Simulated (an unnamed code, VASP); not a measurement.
FeSi in VASP and in the unnamed code

POSCAR

```
FeSi
1.0
    4.4030518950      0.0000000000      0.0000000000
    0.0000000000      4.4030518950      0.0000000000
    0.0000000000      0.0000000000      4.4030518950
Fe Si
4 4
Direct
    0.8633399905      0.6366600095      0.3633399905
    0.6366600095      0.3633399905      0.8633399905
    0.3633399905      0.8633399905      0.6366600095
    0.1366600095      0.1366600095      0.1366600095
    0.1588681659      0.3411318341      0.6588681659
    0.3411318341      0.6588681659      0.1588681659
    0.6588681659      0.1588681659      0.3411318341
    0.8411318341      0.8411318341      0.8411318341
```

INCAR.step1

```
SYSTEM = FeSi
PREC = Accurate
ENCUT = 520
EDIFF = 1E-5
ISMEAR = 0
SIGMA = 0.01
LREAL = .False.
LASPH = .True.
NELM = 80
ALGO = Normal
ISIF = 2
LWAVE = .True.
LCHARG = .False.
NBANDS = 34
GGA = PE
KPAR = 2
```

INCAR.step2

```
SYSTEM = FeSi
PREC = Accurate
ENCUT = 520
EDIFF = 1E-6
ISMEAR = 0
SIGMA = 0.01
LREAL = .False.
LASPH = .True.
NELM = 80
ALGO = Normal
ISIF = 2
LWAVE = .False.
LCHARG = .False.
METAGGA = R2SCAN
LHFCALC = .True.
AEXX = 0.1
LMIXTAU = .True.
PRECFOCK = Fast
NBANDS = 34
ISTART = 1
KPAR = 2
```

File KPOINTS:

```
Automatic mesh
0
Gamma
  4 4 4
  0 0 0
```

Input for the unnamed code:

```yaml
crystal:
  lattice:
    - [4.403051895, 0.0, 0.0]
    - [0.0, 4.403051895, 0.0]
    - [0.0, 0.0, 4.403051895]
  atoms:
    - { symbol: Fe, position: [0.8633399905, 0.6366600095, 0.3633399905] }
    - { symbol: Fe, position: [0.6366600095, 0.3633399905, 0.8633399905] }
    - { symbol: Fe, position: [0.3633399905, 0.8633399905, 0.6366600095] }
    - { symbol: Fe, position: [0.1366600095, 0.1366600095, 0.1366600095] }
    - { symbol: Si, position: [0.1588681659, 0.3411318341, 0.6588681659] }
    - { symbol: Si, position: [0.3411318341, 0.6588681659, 0.1588681659] }
    - { symbol: Si, position: [0.6588681659, 0.1588681659, 0.3411318341] }
    - { symbol: Si, position: [0.8411318341, 0.8411318341, 0.8411318341] }
kpoints:
  mp_grid: { grid: [4, 4, 4] }
  band_path:
    path:
      - [0.0, 0.0, 0.0]
      - [0.0, 0.5, 0.0]
      - [0.5, 0.5, 0.0]
      - [0.5, 0.5, 0.5]
      - [0.5, 0.0, 0.0]
      - [-0.078125, -0.088542, 0.291667]
      - [0.0, 0.328125, 0.208333]
      - [0.0, 0.1666666667, 0.3333333333]
    npoints: 1
hamiltonian:
  xc: r2scanh
scf:
  occupations: { method: fixed }
  n_extra_bands: 6
output:
  forces: true
  stress: true
  eigenvalues: true
```

Alike in both runs: task single point; functional r2SCANh; k mesh 4 × 4 × 4; no spin polarisation.

|  | VASP | unnamed code |
| --- | --- | --- |
| version | VASP 6.6.1 | unnamed code |
| potentials or method | VASP PAW PBE potentials, release 64 (Fe, Si) | plane waves, PAW |
| plane-wave cutoff (eV) | 520 | 500 |
| occupations | gaussian, width 0.01 eV | fixed |
| valence electrons in the cell | 48 | 80 |

```tsv
	VASP	unnamed code	unnamed code less VASP
gap on the k mesh at the Fermi level (eV)	1.14	1.14	+0.007
pressure (GPa)	-3.3	-3.8	-0.48
rms of the force components (eV/Å)	0.014	0.031	+0.0161
```

VASP's potentials were made for PBE, not for r2SCANh. Atom by atom the forces differ by 0.017 eV/Å (rms over components). VASP's potentials hold 48 valence electrons a cell and the unnamed code's 80, so a difference there can come from the potentials and not from the codes. The unnamed code's warnings: stress exchange threshold loose, stress scf threshold loose.

How long it took:

|  | VASP | unnamed code |
| --- | --- | --- |
| wall time | not given | 101 s |
| run on | 2 cores (one MPI rank each) | 4 threads |
| processor | Intel Xeon Platinum 8259CL (Skylake/Cascade Lake) | Arm Neoverse V2 |
| launch command | `mpirun -np 2 vasp_std > vasp.out` | `dft run input.yaml --threads 4 --pin off --max-ram 7372MiB --backend cpu --events-out ev --progress --plain --runs-dir out` |

Each run was timed once on a host shared with other jobs, which can slow it. A time includes anything else that the run computed. The unnamed code was a development build.
